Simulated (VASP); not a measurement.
# Rb4O (I-43m) in VASP: further runs

Runs on Rb4O. Level: PBE. Tasks: single point.

Everything below comes from runs of VASP 6.6.1. Logs are shortened: lines on timing, memory, paths and dates and some standing lists are left out, and cuts for length are marked.

## 1. The cell of the first run

The structure is cubic, space group I-43m (No. 217). The conventional cell has a = 8.625 Å, b = 8.625 Å, c = 8.625 Å, α = 90.00°, β = 90.00°, γ = 90.00°. Rb (site symmetry 3m) has 1 O at 2.55 Å within 3.4 Å. Within 3.4 Å of O (site symmetry -43m) lie 4 Rb at 2.55 Å.

## 2. Single point, PBE (64.15 Å³/atom)

INCAR reads:

```
SYSTEM = Rb4O
ALGO = Normal
EDIFF = 1E-6
ENCUT = 520
GGA = PE
ISIF = 2
ISMEAR = 0
LASPH = .TRUE.
LCHARG = .FALSE.
LREAL = .FALSE.
LWAVE = .FALSE.
NBANDS = 29
NELM = 100
PREC = Accurate
SIGMA = 0.1
```

KPOINTS reads:

```
k-points
0
G
  6 6 6
  0 0 0
```

POSCAR reads:

```
Rb4O
1.0
   -4.3123219784      4.3123219784      4.3123219784
    4.3123219784     -4.3123219784      4.3123219784
    4.3123219784      4.3123219784     -4.3123219784
Rb O
4 1
Direct
    0.0000000000      0.6581075387      0.0000000000
    0.3418924613      0.3418924613      0.3418924613
    0.0000000000      0.0000000000      0.6581075387
    0.6581075387      0.0000000000      0.0000000000
    0.0000000000      0.0000000000      0.0000000000
```

Potentials or basis: VASP PAW PBE potentials, release 64 (Rb_sv, O).

Run with:

```bash
$ cat potpaw_PBE.64/Rb_sv/POTCAR potpaw_PBE.64/O/POTCAR > POTCAR
$ mpirun -np 1 vasp_std > vasp.out
```

OUTCAR:

```text
SYSTEM = Rb4O
   EDIFF = 1E-6
   ENCUT = 520
   GGA = PE
   ISIF = 2
   ISMEAR = 0
   LASPH = .TRUE.
   LREAL = .FALSE.
   NELM = 100
   PREC = Accurate

 ion  position               nearest neighbor table
   1  0.000  0.658  0.000-   5 2.55   3 4.17   4 4.17   2 4.17   4 4.72   3 4.72   2 4.72   3 4.72
                             4 4.72   2 4.72
   2  0.342  0.342  0.342-   5 2.55   3 4.17   1 4.17   4 4.17   3 4.72   4 4.72   3 4.72   1 4.72
                             4 4.72   1 4.72
   3  0.000  0.000  0.658-   5 2.55   1 4.17   4 4.17   2 4.17   2 4.72   4 4.72   1 4.72   1 4.72
                             4 4.72   2 4.72
   4  0.658  0.000  0.000-   5 2.55   1 4.17   3 4.17   2 4.17   2 4.72   3 4.72   1 4.72   2 4.72
                             1 4.72   3 4.72
   5  0.000  0.000  0.000-   1 2.55   2 2.55   3 2.55   4 2.55

  LATTYP: Found a body centered cubic cell.
 ALAT       =     8.6246439568

  Lattice vectors:

 A1 = (  -4.3123219784,   4.3123219784,   4.3123219784)
 A2 = (   4.3123219784,  -4.3123219784,   4.3123219784)
 A3 = (   4.3123219784,   4.3123219784,  -4.3123219784)

Analysis of symmetry for initial positions (statically):
=====================================================================
 Subroutine PRICEL returns:
 Original cell was already a primitive cell.

 Routine SETGRP: Setting up the symmetry group for a
 body centered cubic supercell.

 Subroutine GETGRP returns: Found 24 space group operations
 (whereof 24 operations were pure point group operations)
 out of a pool of 48 trial point group operations.

The static configuration has the point symmetry T_d .

Analysis of symmetry for dynamics (positions and initial velocities):
=====================================================================
 Subroutine PRICEL returns:
 Original cell was already a primitive cell.

 Routine SETGRP: Setting up the symmetry group for a
 body centered cubic supercell.

 Subroutine GETGRP returns: Found 24 space group operations
 (whereof 24 operations were pure point group operations)
 out of a pool of 48 trial point group operations.

The dynamic configuration has the point symmetry T_d .

 Subroutine INISYM returns: Found 24 space group operations
 (whereof 24 operations are pure point group operations),
 and found     1 'primitive' translations

----------------------------------------------------------------------------------------

                                     Primitive cell

  volume of cell :     320.7698

  direct lattice vectors                    reciprocal lattice vectors
    -4.312321978  4.312321978  4.312321978     0.000000000  0.115946815  0.115946815
     4.312321978 -4.312321978  4.312321978     0.115946815  0.000000000  0.115946815
     4.312321978  4.312321978 -4.312321978     0.115946815  0.115946815  0.000000000

  length of vectors
     7.469160765  7.469160765  7.469160765     0.163973559  0.163973559  0.163973559

  position of ions in fractional coordinates (direct lattice)
     0.000000000  0.658107539  0.000000000
     0.341892461  0.341892461  0.341892461
     0.000000000  0.000000000  0.658107539
     0.658107539  0.000000000  0.000000000
     0.000000000  0.000000000  0.000000000

  ion indices of the primitive-cell ions
   primitive index   ion index
                 1           1
                 2           2
                 3           3
                 4           4
                 5           5

----------------------------------------------------------------------------------------

 KPOINTS: k-points

Automatic generation of k-mesh.
 Grid dimensions read from file:
 generate k-points for:    6    6    6

 Generating k-lattice:

  Cartesian coordinates                     Fractional coordinates (reciprocal lattice)
     0.000000000  0.019324469  0.019324469     0.166666667  0.000000000  0.000000000
     0.019324469  0.000000000  0.019324469     0.000000000  0.166666667  0.000000000
     0.019324469  0.019324469  0.000000000     0.000000000  0.000000000  0.166666667

  Length of vectors
     0.027328926  0.027328926  0.027328926

  Shift w.r.t. Gamma in fractional coordinates (k-lattice)
     0.000000000  0.000000000  0.000000000

 Subroutine IBZKPT returns following result:
 ===========================================

 Found     16 irreducible k-points:

 Following reciprocal coordinates:
            Coordinates               Weight
  0.000000  0.000000  0.000000      1.000000
  0.166667  0.000000  0.000000     12.000000
  0.333333  0.000000  0.000000     12.000000
  0.500000  0.000000  0.000000      6.000000
  0.166667  0.166667  0.000000     24.000000
  0.333333  0.166667  0.000000     48.000000
[... 8 lines left out ...]
  0.500000  0.500000  0.333333     12.000000
  0.500000  0.500000  0.500000      1.000000
   k-points           NKPTS =     16   k-points in BZ     NKDIM =     16   number of bands    NBANDS=     29
   number of dos      NEDOS =    301   number of ions     NIONS =      5
   total plane-waves  NPLWV = 175616
   dimension x,y,z NGX =    56 NGY =   56 NGZ =   56
   dimension x,y,z NGXF=   112 NGYF=  112 NGZF=  112
   ions per type =               4   1
   NGX,Y,Z   is equivalent  to a cutoff of  12.46, 12.46, 12.46 a.u.
   NGXF,Y,Z  is equivalent  to a cutoff of  24.93, 24.93, 24.93 a.u.
 SYSTEM =  Rb4O
   PREC   = accura    normal or accurate (medium, high low for compatibility)
   ISTART =      0    job   : 0-new  1-cont  2-samecut
   ICHARG =      2    charge: 1-file 2-atom 10-const
   ISPIN  =      1    spin polarized calculation?
   LNONCOLLINEAR =      F non collinear calculations
   LSORBIT =      F    spin-orbit coupling
   LASPH  =      T    aspherical Exc in radial PAW
   ENCUT  =  520.0 eV  38.22 Ry    6.18 a.u.  13.89 13.89 13.89*2*pi/ulx,y,z
   NELM   =    100;   NELMIN=  2; NELMDL= -5     # of ELM steps
   EDIFF  = 0.1E-05   stopping-criterion for ELM
   LREAL  =      F    real-space projection
   EDIFFG = 0.1E-04   stopping-criterion for IOM
   NSW    =      0    number of steps for IOM
   IBRION =     -1    ionic relax: 0-MD 1-quasi-New 2-CG
   NFREE  =      0    steps in history (QN), initial steepest desc. (CG)
   ISIF   =      2    stress and relaxation
   ISYM   =      2    0-nonsym 1-usesym 2-fastsym
   POTIM  = 0.5000    time-step for ionic-motion
   TEBEG  =    0.0;   TEEND  =   0.0 temperature during run
   PSTRESS=    0.0 pullay stress
   NELECT =      42.0000    total number of electrons
   NUPDOWN=      -1.0000    fix difference up-down
   EMIN   =  10.00;   EMAX   =-10.00  energy-range for DOS
   EFERMI =   0.00;   METHOD = LEGACY
   ISMEAR =     0;   SIGMA  =   0.10  broadening in eV -4-tet -1-fermi 0-gaus
   EFERMI_NEDOS =   21; number of points for ismear=-14 and -15
   IALGO  =     38    algorithm
   IMIX   =      4    mixing-type and parameters
     AMIX     =   0.40;   BMIX     =  1.00
     AMIX_MAG =   1.60;   BMIX_MAG =  1.00
  volume/ion in A,a.u.               =      64.15       432.93
  Fermi-wavevector in a.u.,A,eV,Ry     =   0.831304  1.570938  9.402538  0.691067
  Thomas-Fermi vector in A             =   1.944169
   LORBIT       =      0    0 simple, 1 ext, 2 COOP (PROOUT), +10 PAW based schemes
   GGA     = PE    functional components
   LHFCALC =     F    Hartree Fock is set to
   AEXX    =    0.0000 exact exchange contribution
   IVDW    =     0    specifies the selected vdW correction
   LEPSILON=     F    determine dielectric tensor
   LRPA    =     F    only Hartree local field effects (RPA)
 non-spin polarized calculation
 Gauss-broadening in eV      SIGMA  =   0.10
  energy-cutoff  :      520.00
  volume of cell :      320.77
 maximum number of plane-waves:      8680
   NGX = 27   NGY = 27   NGZ = 27

 number of electron      42.0000005 magnetization

 Free energy of the ion-electron system (eV)
  ---------------------------------------------------
  ext. energy  EPLUGINS =         0.00000000
  ---------------------------------------------------
  free energy    TOTEN  =       -11.44490532 eV

  energy without entropy =      -11.43270787  energy(sigma->0) =      -11.43880660

 E-fermi :   0.1520     XC(G=0):  -5.6947

 val. band max:        0.1046391687   @ k =   0.5000   0.5000   0.1667
 cond. band min:       0.1799873570   @ k =   0.3333   0.1667   0.1667
 fundamental gap:      0.0753481883
 Fermi energy:         0.1520239417

 k-point     1 :       0.0000    0.0000    0.0000
  band No.  band energies     occupation
      1     -27.9671      2.00000
      2     -27.9380      2.00000
      3     -27.9380      2.00000
      4     -27.9380      2.00000
      5     -15.8992      2.00000
      6     -12.2208      2.00000
[... 21 lines left out ...]
     28       2.4979      0.00000
     29       2.4979      0.00000

 k-point     2 :       0.1667    0.0000    0.0000
  band No.  band energies     occupation
      1     -27.9659      2.00000
      2     -27.9387      2.00000
      3     -27.9384      2.00000
      4     -27.9380      2.00000
      5     -15.9002      2.00000
      6     -12.2256      2.00000
[... 21 lines left out ...]
     28       2.7624      0.00000
     29       2.7936      0.00000

 k-point     3 :       0.3333    0.0000    0.0000
  band No.  band energies     occupation
      1     -27.9634      2.00000
      2     -27.9404      2.00000
      3     -27.9392      2.00000
      4     -27.9380      2.00000
      5     -15.9022      2.00000
      6     -12.2309      2.00000
[... 21 lines left out ...]
     28       2.7671      0.00000
     29       2.9729      0.00000

 k-point     4 :       0.5000    0.0000    0.0000
  band No.  band energies     occupation
      1     -27.9619      2.00000
      2     -27.9415      2.00000
      3     -27.9396      2.00000
      4     -27.9380      2.00000
      5     -15.9032      2.00000
      6     -12.2319      2.00000
[... 341 lines left out ...]
     28       3.1114      0.00000
     29       3.1114      0.00000

 k-point    15 :       0.5000    0.5000    0.3333
  band No.  band energies     occupation
      1     -27.9582      2.00000
      2     -27.9415      2.00000
      3     -27.9410      2.00000
      4     -27.9403      2.00000
      5     -15.9062      2.00000
      6     -12.2295      2.00000
[... 21 lines left out ...]
     28       3.1197      0.00000
     29       3.3112      0.00000

 k-point    16 :       0.5000    0.5000    0.5000
  band No.  band energies     occupation
      1     -27.9567      2.00000
      2     -27.9414      2.00000
      3     -27.9414      2.00000
      4     -27.9414      2.00000
      5     -15.9072      2.00000
      6     -12.2356      2.00000
[... 21 lines left out ...]
     28       3.2068      0.00000
     29       3.2068      0.00000

------------------------ aborting loop because EDIFF is reached ----------------------------------------

  FORCE on cell =-STRESS in cart. coord.  units (eV):
  Direction    XX          YY          ZZ          XY          YZ          ZX
  --------------------------------------------------------------------------------------
  -------------------------------------------------------------------------------------
  Total        0.3229216      0.3229216      0.3229216      0.0000000      0.0000000      0.0000000
  in kB        1.6129251      1.6129251      1.6129251      0.0000000      0.0000000      0.0000000
  external PRESSURE =       1.6129251 kB  Pullay stress =       0.0000000 kB

 VOLUME and BASIS-vectors are now :
 -----------------------------------------------------------------------------
  energy-cutoff  :      520.00
  volume of cell :      320.77
      direct lattice vectors                 reciprocal lattice vectors
    -4.312321978  4.312321978  4.312321978     0.000000000  0.115946815  0.115946815
     4.312321978 -4.312321978  4.312321978     0.115946815  0.000000000  0.115946815
     4.312321978  4.312321978 -4.312321978     0.115946815  0.115946815  0.000000000

 POSITION                                       TOTAL-FORCE (eV/Angst)
 -----------------------------------------------------------------------------------
      2.83797     -2.83797      2.83797        -0.013558      0.013558     -0.013558
      1.47435      1.47435      1.47435         0.013558      0.013558      0.013558
      2.83797      2.83797     -2.83797        -0.013558     -0.013558      0.013558
     -2.83797      2.83797      2.83797         0.013558     -0.013558     -0.013558
      0.00000      0.00000      0.00000        -0.000000      0.000000     -0.000000
 -----------------------------------------------------------------------------------
    total drift:                                0.000000      0.000000      0.000000

  FREE ENERGIE OF THE ION-ELECTRON SYSTEM (eV)
  ---------------------------------------------------
  free  energy   TOTEN  =       -11.4449053184 eV

  energy  without entropy=      -11.4327078734  energy(sigma->0) =      -11.43880660
```

Run time: 2.7 min. Hardware: 1 thread of Intel Xeon Platinum 8488C (Sapphire Rapids), shared host; peak memory 0.48 GiB.

What came out:

- Free energy: -11.4449 eV
- Pressure: 0.2 GPa
- Largest force: 0.023 eV/Å
- Band gap on the k mesh: zero (bands 21 and 22 overlap by 0.74 eV)

Forces in eV/Å, atoms in the order of the input:
```
Rb  -0.014  0.014 -0.014
Rb   0.014  0.014  0.014
Rb  -0.014 -0.014  0.014
Rb   0.014 -0.014 -0.014
O    0.000  0.000  0.000
```

[end of part 1 of 3]

The gap in the log of VASP goes by the Fermi energy; the results here count the filled bands.